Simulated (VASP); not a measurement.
# ZrSc3 (P6_3/mmc) in VASP: further runs

ZrSc3 is run at these levels: PBE; tasks: single point, relaxation of cell and atoms.

Program: VASP 6.6.1. These are calculated values, not measurements. Logs are shortened: lines on timing, memory, paths and dates and some standing lists are left out, and cuts for length are marked.

### 1 The cell of the first run

It takes space group P6_3/mmc (No. 194, hexagonal). Conventional cell: a = 6.584 Å, b = 6.584 Å, c = 5.140 Å, α = 90.00°, β = 90.00°, γ = 120.00°. Zr (site symmetry -6m2) has 12 Sc at 3.19 to 3.29 Å within 4.2 Å. Sc (site symmetry mm2) has 4 Zr at 3.19 to 3.29 Å and 8 Sc at 3.20 to 3.31 Å within 4.2 Å.

### 2 Single point, PBE

INCAR

```
SYSTEM = ZrSc3
ALGO = Fast ; EDIFF = 1E-6
ENCUT = 520 ; GGA = PE
ISIF = 2 ; ISMEAR = 0
LASPH = .TRUE. ; LCHARG = .FALSE.
LREAL = .FALSE. ; LWAVE = .FALSE.
NBANDS = 55 ; NELM = 100
PREC = Accurate ; SIGMA = 0.1
```

KPOINTS

```
k-points
0
G
  3 3 4
  0 0 0
```

POSCAR

```
ZrSc3
1.0
    6.5841970331      0.0000000000      0.0000000000
   -3.2920985166      5.7020818942      0.0000000000
    0.0000000000      0.0000000000      5.1401360391
Zr Sc
2 6
Direct
    0.3333333333      0.6666666667      0.2500000000
    0.6666666667      0.3333333333      0.7500000000
    0.8326394372      0.6652788745      0.2500000000
    0.1673605628      0.8326394372      0.7500000000
    0.3347211255      0.1673605628      0.2500000000
    0.1673605628      0.3347211255      0.7500000000
    0.8326394372      0.1673605628      0.2500000000
    0.6652788745      0.8326394372      0.7500000000
```

Potentials or basis: VASP PAW PBE potentials, release 64 (Zr_sv, Sc_sv).

Started as:

```console
$ cat potpaw_PBE.64/Zr_sv/POTCAR potpaw_PBE.64/Sc_sv/POTCAR > POTCAR
$ mpirun -np 1 vasp_std > vasp.out
```

OUTCAR:

```text
SYSTEM = ZrSc3
   EDIFF = 1E-6
   ENCUT = 520
   GGA = PE
   ISIF = 2
   ISMEAR = 0
   LASPH = .TRUE.
   LREAL = .FALSE.
   NELM = 100
   PREC = Accurate

 ion  position               nearest neighbor table
   1  0.333  0.667  0.250-   4 3.19   4 3.19   8 3.19   8 3.19   6 3.19   6 3.19   7 3.29   7 3.29
                             3 3.29   3 3.29   5 3.29   5 3.29
   2  0.667  0.333  0.750-   7 3.19   7 3.19   5 3.19   5 3.19   3 3.19   3 3.19   4 3.29   4 3.29
                             6 3.29   6 3.29   8 3.29   8 3.29
   3  0.833  0.665  0.250-   2 3.19   2 3.19   8 3.20   8 3.20   4 3.20   4 3.20   5 3.28   7 3.28
                             1 3.29   1 3.29   5 3.31   7 3.31
   4  0.167  0.833  0.750-   1 3.19   1 3.19   3 3.20   3 3.20   5 3.20   5 3.20   8 3.28   6 3.28
                             2 3.29   2 3.29   8 3.31   6 3.31
   5  0.335  0.167  0.250-   2 3.19   2 3.19   6 3.20   6 3.20   4 3.20   4 3.20   3 3.28   7 3.28
                             1 3.29   1 3.29   3 3.31   7 3.31
   6  0.167  0.335  0.750-   1 3.19   1 3.19   5 3.20   5 3.20   7 3.20   7 3.20   8 3.28   4 3.28
                             2 3.29   2 3.29   8 3.31   4 3.31
   7  0.833  0.167  0.250-   2 3.19   2 3.19   6 3.20   6 3.20   8 3.20   8 3.20   5 3.28   3 3.28
                             1 3.29   1 3.29   5 3.31   3 3.31
   8  0.665  0.833  0.750-   1 3.19   1 3.19   3 3.20   3 3.20   7 3.20   7 3.20   6 3.28   4 3.28
                             2 3.29   2 3.29   6 3.31   4 3.31

  LATTYP: Found a hexagonal cell.
 ALAT       =     6.5841970331
 C/A-ratio  =     0.7806777369

  Lattice vectors:

 A1 = (   6.5841970331,   0.0000000000,   0.0000000000)
 A2 = (  -3.2920985166,   5.7020818942,   0.0000000000)
 A3 = (   0.0000000000,   0.0000000000,   5.1401360391)

Analysis of symmetry for initial positions (statically):
=====================================================================
 Subroutine PRICEL returns:
 Original cell was already a primitive cell.

 Routine SETGRP: Setting up the symmetry group for a
 hexagonal supercell.

 Subroutine GETGRP returns: Found 24 space group operations
 (whereof 12 operations were pure point group operations)
 out of a pool of 24 trial point group operations.

The static configuration has the point symmetry D_3d.
 The point group associated with its full space group is D_6h.

Analysis of symmetry for dynamics (positions and initial velocities):
=====================================================================
 Subroutine PRICEL returns:
 Original cell was already a primitive cell.

 Routine SETGRP: Setting up the symmetry group for a
 hexagonal supercell.

 Subroutine GETGRP returns: Found 24 space group operations
 (whereof 12 operations were pure point group operations)
 out of a pool of 24 trial point group operations.

The dynamic configuration has the point symmetry D_3d.
 The point group associated with its full space group is D_6h.

 Subroutine INISYM returns: Found 24 space group operations
 (whereof 12 operations are pure point group operations),
 and found     1 'primitive' translations

----------------------------------------------------------------------------------------

                                     Primitive cell

  volume of cell :     192.9794

  direct lattice vectors                    reciprocal lattice vectors
     6.584197033  0.000000000  0.000000000     0.151878808  0.087687271  0.000000000
    -3.292098517  5.702081894  0.000000000     0.000000000  0.175374542  0.000000000
     0.000000000  0.000000000  5.140136039     0.000000000  0.000000000  0.194547380

  length of vectors
     6.584197033  6.584197033  5.140136039     0.175374542  0.175374542  0.194547380

  position of ions in fractional coordinates (direct lattice)
     0.333333333  0.666666667  0.250000000
     0.666666667  0.333333333  0.750000000
     0.832639437  0.665278874  0.250000000
     0.167360563  0.832639437  0.750000000
     0.334721126  0.167360563  0.250000000
     0.167360563  0.334721126  0.750000000
     0.832639437  0.167360563  0.250000000
     0.665278874  0.832639437  0.750000000

  ion indices of the primitive-cell ions
   primitive index   ion index
                 1           1
                 2           2
                 3           3
                 4           4
                 5           5
                 6           6
                 7           7
                 8           8

----------------------------------------------------------------------------------------

 KPOINTS: k-points

Automatic generation of k-mesh.
 Grid dimensions read from file:
 generate k-points for:    3    3    4

 Generating k-lattice:

  Cartesian coordinates                     Fractional coordinates (reciprocal lattice)
     0.050626269  0.029229090  0.000000000     0.333333333  0.000000000  0.000000000
     0.000000000  0.058458181  0.000000000     0.000000000  0.333333333  0.000000000
[... 96 lines left out ...]
 fundamental gap:      0.0355031704
 Fermi energy:         4.9194697704

 k-point     1 :       0.0000    0.0000    0.0000
  band No.  band energies     occupation
      1     -44.3770      2.00000
      2     -44.3331      2.00000
      3     -44.3331      2.00000
      4     -44.3224      2.00000
      5     -44.3084      2.00000
      6     -44.3084      2.00000
[... 47 lines left out ...]
     54       6.4579      0.00000
     55       6.7281      0.00000

 k-point     2 :       0.3333    0.0000    0.0000
  band No.  band energies     occupation
      1     -44.3673      2.00000
      2     -44.3427      2.00000
      3     -44.3332      2.00000
      4     -44.3214      2.00000
      5     -44.3089      2.00000
      6     -44.3082      2.00000
[... 47 lines left out ...]
     54       6.4898      0.00000
     55       6.7119      0.00000

 k-point     3 :       0.3333    0.3333    0.0000
  band No.  band energies     occupation
      1     -44.3586      2.00000
      2     -44.3439      2.00000
      3     -44.3439      2.00000
      4     -44.3134      2.00000
      5     -44.3134      2.00000
      6     -44.3083      2.00000
[... 47 lines left out ...]
     54       6.3419      0.00000
     55       6.3506      0.00000

 k-point     4 :       0.0000    0.0000    0.2500
  band No.  band energies     occupation
      1     -44.3684      2.00000
      2     -44.3297      2.00000
      3     -44.3294      2.00000
      4     -44.3294      2.00000
      5     -44.3120      2.00000
      6     -44.3120      2.00000
[... 47 lines left out ...]
     54       6.5144      0.00000
     55       6.5683      0.00000

 k-point     5 :       0.3333    0.0000    0.2500
  band No.  band energies     occupation
      1     -44.3597      2.00000
      2     -44.3387      2.00000
      3     -44.3295      2.00000
      4     -44.3258      2.00000
      5     -44.3148      2.00000
      6     -44.3119      2.00000
[... 47 lines left out ...]
     54       6.4079      0.00000
     55       6.5304      0.00000

 k-point     6 :       0.3333    0.3333    0.2500
  band No.  band energies     occupation
      1     -44.3513      2.00000
      2     -44.3402      2.00000
      3     -44.3402      2.00000
      4     -44.3164      2.00000
      5     -44.3164      2.00000
      6     -44.3157      2.00000
[... 47 lines left out ...]
     54       6.3350      0.00000
     55       6.4102      0.00000

 k-point     7 :       0.0000    0.0000    0.5000
  band No.  band energies     occupation
      1     -44.3484      2.00000
      2     -44.3484      2.00000
      3     -44.3207      2.00000
      4     -44.3207      2.00000
      5     -44.3207      2.00000
      6     -44.3207      2.00000
[... 47 lines left out ...]
     54       6.3802      0.00000
     55       6.4097      0.00000

 k-point     8 :       0.3333    0.0000    0.5000
  band No.  band energies     occupation
      1     -44.3423      2.00000
      2     -44.3423      2.00000
      3     -44.3265      2.00000
      4     -44.3265      2.00000
      5     -44.3207      2.00000
      6     -44.3207      2.00000
[... 47 lines left out ...]
     54       6.1716      0.00000
     55       6.2259      0.00000

 k-point     9 :       0.3333    0.3333    0.5000
  band No.  band energies     occupation
      1     -44.3350      2.00000
      2     -44.3350      2.00000
      3     -44.3335      2.00000
      4     -44.3335      2.00000
      5     -44.3209      2.00000
      6     -44.3209      2.00000
[... 47 lines left out ...]
     54       5.8620      0.00000
     55       6.0154      0.00000

------------------------ aborting loop because EDIFF is reached ----------------------------------------

  FORCE on cell =-STRESS in cart. coord.  units (eV):
  Direction    XX          YY          ZZ          XY          YZ          ZX
  --------------------------------------------------------------------------------------
  -------------------------------------------------------------------------------------
  Total        0.3233825      0.3233825     -0.1597709     -0.0000000      0.0000000      0.0000000
  in kB        2.6848262      2.6848262     -1.3264702     -0.0000000      0.0000000      0.0000000
  external PRESSURE =       1.3477274 kB  Pullay stress =       0.0000000 kB

 VOLUME and BASIS-vectors are now :
 -----------------------------------------------------------------------------
  energy-cutoff  :      520.00
  volume of cell :      192.98
      direct lattice vectors                 reciprocal lattice vectors
     6.584197033  0.000000000  0.000000000     0.151878808  0.087687271  0.000000000
    -3.292098517  5.702081894  0.000000000     0.000000000  0.175374542  0.000000000
     0.000000000  0.000000000  5.140136039     0.000000000  0.000000000  0.194547380

 POSITION                                       TOTAL-FORCE (eV/Angst)
 -----------------------------------------------------------------------------------
     -0.00000      3.80139      1.28503         0.000000      0.000000     -0.000000
      3.29210      1.90069      3.85510         0.000000      0.000000     -0.000000
      3.29210      3.79347      1.28503         0.000000     -0.006367     -0.000000
     -1.63920      4.74778      3.85510         0.005514     -0.003184     -0.000000
      1.65290      0.95430      1.28503         0.005514      0.003184      0.000000
      0.00000      1.90861      3.85510        -0.000000      0.006367      0.000000
      4.93129      0.95430      1.28503        -0.005514      0.003184      0.000000
      1.63920      4.74778      3.85510        -0.005514     -0.003184     -0.000000
 -----------------------------------------------------------------------------------
    total drift:                                0.000000     -0.000000      0.000000

  FREE ENERGIE OF THE ION-ELECTRON SYSTEM (eV)
  ---------------------------------------------------
  free  energy   TOTEN  =       -54.4750577299 eV

  energy  without entropy=      -54.3700510428  energy(sigma->0) =      -54.42255439
```

Run time: 4.7 min. Hardware: 1 thread of Intel Xeon Platinum 8488C (Sapphire Rapids), shared host; peak memory 0.35 GiB.

Results:

| Property | Result |
| --- | --- |
| Free energy | -54.4751 eV |
| Pressure | 0.1 GPa |
| Largest force | 0.006 eV/Å |
| Band gap on the k mesh | zero (bands 45 and 46 overlap by 0.32 eV) |

Forces in eV/Å, atoms in the order of the input:
```
Zr   0.000  0.000  0.000
Zr   0.000  0.000  0.000
Sc   0.000 -0.006  0.000
Sc   0.006 -0.003  0.000
Sc   0.006  0.003  0.000
Sc   0.000  0.006  0.000
Sc  -0.006  0.003  0.000
Sc  -0.006 -0.003  0.000
```

Stress tensor (GPa, compression positive):
```
 0.27  0.00  0.00
 0.00  0.27  0.00
 0.00  0.00 -0.13
```

Levels at points of the mesh, in eV from the Fermi level:
```tsv
k point	band 43	band 44	band 45	band 46	band 47	band 48	band 49	band 50
(0.00, 0.00, 0.00)	-0.61	-0.60	-0.14	-0.14	0.86	0.90	0.90	1.39
(0.00, 0.00, 0.50)	-0.09	-0.09	-0.06	-0.06	0.79	0.79	1.38	1.39
```

Caveat: the k points lie up to 0.37 Å⁻¹ apart.

### 3 Single point, PBE

This run uses another cell than the first one, of 18.81 Å³/atom.

INCAR

```
PREC = Accurate
ENCUT = 520
EDIFF = 1E-6
ISMEAR = 0
SIGMA = 0.1
LREAL = False
LASPH = True
NELM = 100
ALGO = Fast
ISIF = 2
LWAVE = False
LCHARG = False
GGA = PE
NBANDS = 55
```

KPOINTS

```
regular mesh
0
Gamma
  6 6 4
```

POSCAR

```
ZrSc3
1.0
    6.0042448138      0.0000000000      0.0000000000
   -3.0021224069      5.1998285393      0.0000000000
    0.0000000000      0.0000000000      4.8193328719
Zr Sc
2 6
Direct
    0.3333333333      0.6666666667      0.2500000000
    0.6666666667      0.3333333333      0.7500000000
    0.8330000000      0.6660000000      0.2500000000
    0.1670000000      0.8330000000      0.7500000000
    0.3340000000      0.1670000000      0.2500000000
    0.1670000000      0.3340000000      0.7500000000
    0.8330000000      0.1670000000      0.2500000000
    0.6660000000      0.8330000000      0.7500000000
```

Potentials or basis: VASP PAW PBE potentials, release 64 (Zr_sv, Sc_sv).

Started as:

```console
$ cat potpaw_PBE.64/Zr_sv/POTCAR potpaw_PBE.64/Sc_sv/POTCAR > POTCAR
$ mpirun -np 1 vasp_std > vasp.out
```

Wall time 6.1 min (1 thread of Intel Xeon Platinum 8488C (Sapphire Rapids), shared host); peak memory 0.35 GiB.

Results (log left out):

| Quantity | Value |
| --- | --- |
| Free energy | -51.8537 eV |
| Pressure | 23.3 GPa |
| Largest force | 0.009 eV/Å |
| Band gap on the k mesh | zero (bands 45 and 46 overlap by 0.82 eV) |

Forces on the atoms (eV/Å):
```
Zr   0.000  0.000  0.000
Zr   0.000  0.000  0.000
Sc   0.000 -0.009  0.000
Sc   0.008 -0.005  0.000
Sc   0.008  0.005  0.000
Sc   0.000  0.009  0.000
Sc  -0.008  0.005  0.000
Sc  -0.008 -0.005  0.000
```

Stress tensor (GPa, compression positive):
```
23.37  0.00  0.00
 0.00 23.37  0.00
 0.00  0.00 23.10
```

Levels at points of the mesh, in eV from the Fermi level:
```csv
k point,band 42,band 43,band 44,band 45,band 46,band 47,band 48,band 49
"(0.00, 0.00, 0.00)",-1.62,-1.03,-0.08,0.51,0.51,1.17,1.17,1.56
"(0.50, 0.00, 0.00)",-0.61,-0.49,-0.48,-0.35,-0.31,0.11,0.55,0.87
"(0.00, 0.00, 0.50)",-0.26,-0.26,-0.26,-0.23,-0.23,0.87,0.87,1.78
"(0.50, 0.00, 0.50)",-0.08,0.00,0.00,0.10,0.10,0.32,0.32,0.53
```

Caveat: the cell stands under pressure.

### 4 Relaxation of cell and atoms, PBE

This run uses another cell than the first one, of 18.81 Å³/atom.

INCAR

```
SYSTEM = ZrSc3
PREC = Accurate
ENCUT = 600
EDIFF = 1E-6
ISMEAR = 0
SIGMA = 0.1
LREAL = .FALSE.
LASPH = .TRUE.
NELM = 100
ALGO = Normal
ISIF = 3
LWAVE = .FALSE.
LCHARG = .FALSE.
GGA = PE
IBRION = 2
NSW = 90
EDIFFG = -0.04
```

KPOINTS

```
Automatic mesh
0
G
  3 3 4
  0 0 0
```

POSCAR is that of step 3.

Started as:

```console
$ cat potpaw_PBE.64/Zr_sv/POTCAR potpaw_PBE.64/Sc_sv/POTCAR > POTCAR
$ mpirun -np 1 vasp_std > vasp.out
```

It took 6.6 min on 1 thread of Intel Xeon Platinum 8488C (Sapphire Rapids), shared host; peak memory 0.34 GiB.

Results (log left out):

| Quantity | Value |
| --- | --- |
| Free energy | -54.4614 eV |
| Relaxed volume | 24.10 Å³/atom |
| Relaxed cell | a = 6.595 Å, b = 6.595 Å, c = 5.119 Å, α = 90.00°, β = 90.00°, γ = 120.00° |
| Space group after relaxing (to 0.1 Å) | P6_3/mmc (No. 194) |
| Energy gained by relaxing | 334.5 meV/atom |
| Ionic steps | 8 |
| Pressure after relaxing | 0.2 GPa |
| Band gap on the k mesh | zero (bands 45 and 46 overlap by 0.32 eV) |

Step by step:
```tsv
step	energy change (eV)	largest force (eV/Å)	pressure (GPa)	volume (Å³)
1	0.0000	0.0341	23.60	150.46
2	-2.0859	0.0864	-6.43	219.20
3	-2.6514	0.0492	0.06	193.22
4	-2.6510	0.0510	-0.25	194.15
5	-2.6662	0.0321	-0.28	194.25
6	-2.6750	0.0077	-0.30	194.34
7	-2.6754	0.0027	-0.30	194.35
8	-2.6759	0.0016	0.21	192.83
```

Final structure:
```
Zr Sc
1.0
     6.59538    0.00000    0.00000
    -3.29769    5.71176    0.00000
     0.00000    0.00000    5.11863
Zr Sc
2 6
Direct
  0.33333 0.66667 0.25000
  0.66667 0.33333 0.75000
  0.83260 0.66520 0.25000
  0.16740 0.83260 0.75000
  0.33480 0.16740 0.25000
  0.16740 0.33480 0.75000
  0.83260 0.16740 0.25000
  0.66520 0.83260 0.75000
```

Levels at points of the mesh, in eV from the Fermi level:
```csv
k point,band 41,band 42,band 43,band 44,band 45,band 46,band 47,band 48,band 49,band 50
"(0.00, 0.00, 0.00)",-1.15,-1.15,-0.62,-0.59,-0.15,-0.15,0.90,0.90,0.91,1.39
"(0.00, 0.00, 0.50)",-0.08,-0.08,-0.08,-0.08,-0.05,-0.05,0.81,0.81,1.38,1.38
```

Caveat: the k points lie up to 0.37 Å⁻¹ apart in the final cell; the volume moved by over 15 % at a fixed basis, so the end points are rough.

### 5 Single point, PBE

INCAR

```
SYSTEM = ZrSc3
PREC     = Accurate       ! precision mode
ENCUT    = 520            ! plane-wave cutoff, eV
EDIFF    = 1E-6           ! SCF threshold, eV
ISMEAR   = 0              ! smearing method
SIGMA    = 0.1            ! smearing width, eV
LREAL    = .False.        ! projectors in reciprocal space
LASPH    = .True.         ! aspherical terms in the spheres
NELM     = 60             ! most SCF steps
ALGO     = Fast           ! electronic algorithm
ISIF     = 2              ! what is computed and relaxed
LWAVE    = .False.        ! write WAVECAR
LCHARG   = .False.        ! write CHGCAR
GGA      = PE             ! functional
NBANDS   = 55             ! bands
```

KPOINTS

```
Automatic mesh
0
Gamma
  6 6 8
  0 0 0
```

POSCAR

```
ZrSc3
1.0
    6.5868915830      0.0000000000      0.0000000000
   -3.2934457915      5.7044154428      0.0000000000
    0.0000000000      0.0000000000      5.1348886499
Zr Sc
2 6
Direct
    0.3333333333      0.6666666667      0.2500000000
    0.6666666667      0.3333333333      0.7500000000
    0.8309720129      0.6619440259      0.2500000000
    0.1690279871      0.8309720129      0.7500000000
    0.3380559741      0.1690279871      0.2500000000
    0.1690279871      0.3380559741      0.7500000000
    0.8309720129      0.1690279871      0.2500000000
    0.6619440259      0.8309720129      0.7500000000
```

Started as:

```console
$ cat potpaw_PBE.64/Zr_sv/POTCAR potpaw_PBE.64/Sc_sv/POTCAR > POTCAR
$ mpirun -np 1 vasp_std > vasp.out
```

It took 29 min on 1 thread of Intel Xeon Platinum 8488C (Sapphire Rapids), shared host; peak memory 0.49 GiB.

It converged, with:

```
Free energy            : -54.5263 eV
Pressure               : 0.0 GPa
Band gap on the k mesh : zero (bands 45 and 46 overlap by 0.38 eV)
```

Levels at points of the mesh, in eV from the Fermi level:
```
           k point  band 43  band 44  band 45  band 46  band 47  band 48
(0.00, 0.00, 0.00)    -0.58    -0.56    -0.13    -0.13     0.89     0.95
(0.50, 0.00, 0.00)    -0.45    -0.38    -0.27    -0.17     0.17     0.44
(0.00, 0.00, 0.50)    -0.07    -0.07    -0.05    -0.05     0.82     0.82
(0.50, 0.00, 0.50)     0.09     0.09     0.11     0.11     0.27     0.27
```

### 6 Overview

```tsv
task	cell	k mesh	cutoff (eV)	gap on the mesh (eV)	pressure (GPa)	largest force (eV/Å)
single point	a = 6.584, b = 6.584, c = 5.140 Å, angles 90.0, 90.0, 120.0°, 8 atoms, atomic positions A	3 × 3 × 4	520	none	0.1	0.01
single point	a = 6.004, b = 6.004, c = 4.819 Å, angles 90.0, 90.0, 120.0°, 8 atoms, atomic positions B	6 × 6 × 4	520	none	23.3	0.01
relaxation of cell and atoms	relaxed from a = 6.004, b = 6.004, c = 4.819 Å, angles 90.0, 90.0, 120.0°, 8 atoms, atomic positions B	3 × 3 × 4	600	none	0.2	-
single point	a = 6.587, b = 6.587, c = 5.135 Å, angles 90.0, 90.0, 120.0°, 8 atoms, atomic positions C	6 × 6 × 8	520	none	0.0	-
```

Alike in all rows: level PBE; potentials or basis VASP PAW PBE potentials, release 64 (Zr_sv, Sc_sv); no spin polarisation; smearing gaussian 0.1 eV.

Caveats: some runs use coarse meshes; the cell stands under pressure (at least some runs); the volume moved by over 15 % at a fixed basis, so the end points are rough (at least some runs).

Total energies depend on the potentials used, so only differences within one code and one set of settings carry meaning.

The gap in the log of VASP goes by the Fermi energy; the results here count the filled bands.